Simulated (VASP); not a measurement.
# CuF3 (Pm-3m) in VASP: notebook, part 2 of 2

VASP 6.6.1. Earlier steps stand in the parts before.

**3. Single point, PBE, collinear spin, zero start**

The input, INCAR:

```
PREC = Accurate
ENCUT = 600
EDIFF = 1E-6
ISMEAR = -1
SIGMA = 0.1
LREAL = False
LASPH = True
NELM = 200
ALGO = Normal
ISIF = 2
LWAVE = False
LCHARG = True
ISPIN = 2
MAGMOM = 0 0 0 0
LORBIT = 11
LMAXMIX = 4
GGA = PE
LELF = True
LVHAR = True
NBANDS = 28
GGA_COMPAT = False
```

The input, KPOINTS:

```
regular mesh
0
Gamma
  5 5 5
```

The input, POSCAR:

```
CuF3
1.0
    3.7229815100      0.0000000000      0.0000000000
    0.0000000000      3.7229815100      0.0000000000
    0.0000000000      0.0000000000      3.7229815100
Cu F
1 3
Direct
    0.0000000000      0.0000000000      0.0000000000
    0.5000000000      0.0000000000      0.0000000000
    0.0000000000      0.5000000000      0.0000000000
    0.0000000000      0.0000000000      0.5000000000
```

Potentials or basis: VASP PAW PBE potentials, release 64 (Cu, F).

Run with:

```sh
$ cat potpaw_PBE.64/Cu/POTCAR potpaw_PBE.64/F/POTCAR > POTCAR
$ mpirun -np 1 vasp_std > vasp.out
```

OUTCAR:

```text
PREC = Accurate
   ENCUT = 600
   EDIFF = 1E-6
   ISMEAR = -1
   LREAL = False
   LASPH = True
   NELM = 200
   ISIF = 2
   ISPIN = 2
   LORBIT = 11
   GGA = PE

 ion  position               nearest neighbor table
   1  0.000  0.000  0.000-   2 1.86   3 1.86   4 1.86   4 1.86   3 1.86   2 1.86
   2  0.500  0.000  0.000-   1 1.86   1 1.86
   3  0.000  0.500  0.000-   1 1.86   1 1.86
   4  0.000  0.000  0.500-   1 1.86   1 1.86

  LATTYP: Found a simple cubic cell.
 ALAT       =     3.7229815100

  Lattice vectors:

 A1 = (   3.7229815100,   0.0000000000,   0.0000000000)
 A2 = (   0.0000000000,   3.7229815100,   0.0000000000)
 A3 = (   0.0000000000,   0.0000000000,   3.7229815100)

Analysis of symmetry for initial positions (statically):
=====================================================================
 Subroutine PRICEL returns:
 Original cell was already a primitive cell.

 Routine SETGRP: Setting up the symmetry group for a
 simple cubic supercell.

 Subroutine GETGRP returns: Found 48 space group operations
 (whereof 48 operations were pure point group operations)
 out of a pool of 48 trial point group operations.

The static configuration has the point symmetry O_h .

Analysis of symmetry for dynamics (positions and initial velocities):
=====================================================================
 Subroutine PRICEL returns:
 Original cell was already a primitive cell.

 Routine SETGRP: Setting up the symmetry group for a
 simple cubic supercell.

 Subroutine GETGRP returns: Found 48 space group operations
 (whereof 48 operations were pure point group operations)
 out of a pool of 48 trial point group operations.

The dynamic configuration has the point symmetry O_h .

Analysis of structural, dynamic, and magnetic symmetry:
=====================================================================
 Subroutine PRICEL returns:
 Original cell was already a primitive cell.

 Routine SETGRP: Setting up the symmetry group for a
 simple cubic supercell.

 Subroutine GETGRP returns: Found 48 space group operations
 (whereof 48 operations were pure point group operations)
 out of a pool of 48 trial point group operations.

The overall configuration has the point symmetry O_h .

 Subroutine INISYM returns: Found 48 space group operations
 (whereof 48 operations are pure point group operations),
 and found     1 'primitive' translations

----------------------------------------------------------------------------------------

                                     Primitive cell

  volume of cell :      51.6027

  direct lattice vectors                    reciprocal lattice vectors
     3.722981510  0.000000000  0.000000000     0.268601925  0.000000000  0.000000000
     0.000000000  3.722981510  0.000000000     0.000000000  0.268601925  0.000000000
     0.000000000  0.000000000  3.722981510     0.000000000  0.000000000  0.268601925

  length of vectors
     3.722981510  3.722981510  3.722981510     0.268601925  0.268601925  0.268601925
[... 64 lines left out ...]
   ISPIN  =      2    spin polarized calculation?
   LNONCOLLINEAR =      F non collinear calculations
   LSORBIT =      F    spin-orbit coupling
   LASPH  =      T    aspherical Exc in radial PAW
   ENCUT  =  600.0 eV  44.10 Ry    6.64 a.u.   7.44  7.44  7.44*2*pi/ulx,y,z
   NELM   =    200;   NELMIN=  2; NELMDL= -5     # of ELM steps
   EDIFF  = 0.1E-05   stopping-criterion for ELM
   LREAL  =      F    real-space projection
   EDIFFG = 0.1E-04   stopping-criterion for IOM
   NSW    =      0    number of steps for IOM
   IBRION =     -1    ionic relax: 0-MD 1-quasi-New 2-CG
   NFREE  =      0    steps in history (QN), initial steepest desc. (CG)
   ISIF   =      2    stress and relaxation
   ISYM   =      2    0-nonsym 1-usesym 2-fastsym
   POTIM  = 0.5000    time-step for ionic-motion
   TEBEG  =    0.0;   TEEND  =   0.0 temperature during run
   PSTRESS=    0.0 pullay stress
   NELECT =      32.0000    total number of electrons
   NUPDOWN=      -1.0000    fix difference up-down
   EMIN   =  10.00;   EMAX   =-10.00  energy-range for DOS
   EFERMI =   0.00;   METHOD = LEGACY
   ISMEAR =    -1;   SIGMA  =   0.10  broadening in eV -4-tet -1-fermi 0-gaus
   EFERMI_NEDOS =   21; number of points for ismear=-14 and -15
   IALGO  =     38    algorithm
   IMIX   =      4    mixing-type and parameters
     AMIX     =   0.40;   BMIX     =  1.00
     AMIX_MAG =   1.60;   BMIX_MAG =  1.00
  volume/ion in A,a.u.               =      12.90        87.06
  Fermi-wavevector in a.u.,A,eV,Ry     =   1.396049  2.638150 26.517107  1.948952
  Thomas-Fermi vector in A             =   2.519441
   LORBIT       =     11    0 simple, 1 ext, 2 COOP (PROOUT), +10 PAW based schemes
   GGA     = PE    functional components
   LHFCALC =     F    Hartree Fock is set to
   AEXX    =    0.0000 exact exchange contribution
   IVDW    =     0    specifies the selected vdW correction
   LEPSILON=     F    determine dielectric tensor
   LRPA    =     F    only Hartree local field effects (RPA)
 spin polarized calculation
  energy-cutoff  :      600.00
  volume of cell :       51.60
 maximum number of plane-waves:      1749
 NGX is ok and might be reduce to    30

 number of electron      32.0000016 magnetization      -0.0000338

 number of electron      32.0000016 magnetization       0.0000059

 Free energy of the ion-electron system (eV)
  ---------------------------------------------------
  ext. energy  EPLUGINS =         0.00000000
  ---------------------------------------------------
  free energy    TOTEN  =       -14.29713897 eV

  energy without entropy =      -14.23662437  energy(sigma->0) =      -14.26688167

 E-fermi :  -1.9135     XC(G=0):  -9.0853

 val. band max:       -2.0208081910   @ k =   0.4000   0.0000   0.0000
 cond. band min:      -1.8125155266   @ k =   0.4000   0.4000   0.2000
 fundamental gap:      0.2082926644
 Fermi energy:        -1.9135234866

 spin component 1

 k-point     1 :       0.0000    0.0000    0.0000
  band No.  band energies     occupation
      1     -23.8549      1.00000
      2     -22.8159      1.00000
      3     -22.8159      1.00000
      4      -6.4030      1.00000
      5      -6.4030      1.00000
      6      -6.4030      1.00000
[... 299 lines left out ...]
     27      23.5760      0.00000
     28      23.5760      0.00000
 Fermi energy:        -1.9135234866

 spin component 2

 k-point     1 :       0.0000    0.0000    0.0000
  band No.  band energies     occupation
      1     -23.8549      1.00000
      2     -22.8159      1.00000
      3     -22.8159      1.00000
      4      -6.4030      1.00000
      5      -6.4030      1.00000
      6      -6.4030      1.00000
[... 299 lines left out ...]
     27      23.5760      0.00000
     28      23.5760      0.00000

------------------------ aborting loop because EDIFF is reached ----------------------------------------

  FORCE on cell =-STRESS in cart. coord.  units (eV):
  Direction    XX          YY          ZZ          XY          YZ          ZX
  --------------------------------------------------------------------------------------
  -------------------------------------------------------------------------------------
  Total        2.0527792      2.0527792      2.0527792     -0.0000000      0.0000000     -0.0000000
  in kB       63.7353227     63.7353227     63.7353227     -0.0000000      0.0000000     -0.0000000
  external PRESSURE =      63.7353227 kB  Pullay stress =       0.0000000 kB

 VOLUME and BASIS-vectors are now :
 -----------------------------------------------------------------------------
  energy-cutoff  :      600.00
  volume of cell :       51.60
      direct lattice vectors                 reciprocal lattice vectors
     3.722981510  0.000000000  0.000000000     0.268601925  0.000000000  0.000000000
     0.000000000  3.722981510  0.000000000     0.000000000  0.268601925  0.000000000
     0.000000000  0.000000000  3.722981510     0.000000000  0.000000000  0.268601925

 POSITION                                       TOTAL-FORCE (eV/Angst)
 -----------------------------------------------------------------------------------
      0.00000      0.00000      0.00000         0.000000      0.000000      0.000000
      1.86149      0.00000      0.00000         0.000000      0.000000      0.000000
      0.00000      1.86149      0.00000         0.000000      0.000000      0.000000
      0.00000      0.00000      1.86149         0.000000      0.000000      0.000000
 -----------------------------------------------------------------------------------
    total drift:                                0.000000      0.000000      0.000000

  FREE ENERGIE OF THE ION-ELECTRON SYSTEM (eV)
  ---------------------------------------------------
  free  energy   TOTEN  =       -14.2971389737 eV

  energy  without entropy=      -14.2366243665  energy(sigma->0) =      -14.26688167

 total charge

# of ion       s       p       d       tot
------------------------------------------
    1        0.353   0.501   8.912   9.767
    2        1.738   4.324   0.000   6.062
    3        1.738   4.324   0.000   6.062
    4        1.738   4.324   0.000   6.062
--------------------------------------------------
tot          5.566  13.473   8.912  27.952

 magnetization (x)

# of ion       s       p       d       tot
------------------------------------------
    1        0.000   0.000   0.000   0.000
    2        0.000   0.000   0.000   0.000
    3        0.000   0.000   0.000   0.000
    4        0.000   0.000   0.000   0.000
--------------------------------------------------
tot          0.000   0.000   0.000   0.000
```

OSZICAR:

```text
N       E                     dE             d eps       ncg     rms          rms(c)
DAV:   1     0.323381961651E+03    0.32338E+03   -0.17562E+04  1216   0.163E+03
DAV:   2     0.113198766148E+02   -0.31206E+03   -0.27577E+03  1176   0.407E+02
DAV:   3    -0.205358615665E+02   -0.31856E+02   -0.30230E+02  1300   0.123E+02
DAV:   4    -0.212765229977E+02   -0.74066E+00   -0.73899E+00  1280   0.193E+01
DAV:   5    -0.212910851427E+02   -0.14562E-01   -0.14561E-01  1288   0.277E+00    0.164E+01
DAV:   6    -0.168330932633E+02    0.44580E+01   -0.35082E+01  1332   0.109E+02    0.130E+01
DAV:   7    -0.147386778506E+02    0.20944E+01   -0.11026E+01  1332   0.104E+02    0.459E+00
DAV:   8    -0.144881497931E+02    0.25053E+00   -0.75645E-01  1624   0.152E+01    0.290E+00
DAV:   9    -0.143857449141E+02    0.10240E+00   -0.58387E-01  1496   0.352E+01    0.266E+00
DAV:  10    -0.143121385809E+02    0.73606E-01   -0.45827E-01  1360   0.277E+01    0.102E+00
DAV:  11    -0.142959722814E+02    0.16166E-01   -0.54773E-02  1544   0.839E+00    0.710E-02
DAV:  12    -0.142971197753E+02   -0.11475E-02   -0.10257E-02  1232   0.673E-01    0.355E-02
DAV:  13    -0.142971385976E+02   -0.18822E-04   -0.79612E-05  1440   0.193E-01    0.207E-02
DAV:  14    -0.142971420297E+02   -0.34321E-05   -0.10907E-05  1468   0.151E-01    0.159E-02
DAV:  15    -0.142971397669E+02    0.22628E-05   -0.16045E-06   976   0.560E-02    0.871E-03
DAV:  16    -0.142971389737E+02    0.79316E-06   -0.11456E-06   892   0.352E-02
   1 F= -.14297139E+02 E0= -.14266882E+02  d E =-.605146E-01  mag=    -0.0000
```

stdout:

```text
POSCAR found type information on POSCAR CuF
 POSCAR found :  2 types and       4 ions
 scaLAPACK will be used
 LDA part: xc-table for (Slater+PW92), standard interpolation
 POSCAR, INCAR and KPOINTS ok, starting setup
 FFT: planning ... GRIDC
 FFT: planning ... GRID_SOFT
 FFT: planning ... GRID
 WAVECAR not read
 entering main loop
```

Wall time 44 s (1 thread of Intel Xeon 8481C, shared host); peak memory 0.19 GiB.

What came out:

| Item | Value |
| --- | --- |
| Free energy | -14.2971 eV |
| Pressure | 6.4 GPa |
| Band gap on the k mesh | zero (filled and empty bands overlap) |
| Net moment | 0.00 μB per cell |
| Valence electrons inside the program's atomic spheres | Cu 9.77; F 6.06 |

Caveat: the cell stands under pressure. With open d or f shells a metallic result of PBE can be an artefact of self-interaction; +U or a hybrid may open a gap.

The gap in the log of VASP goes by the Fermi energy; the results here count the filled bands.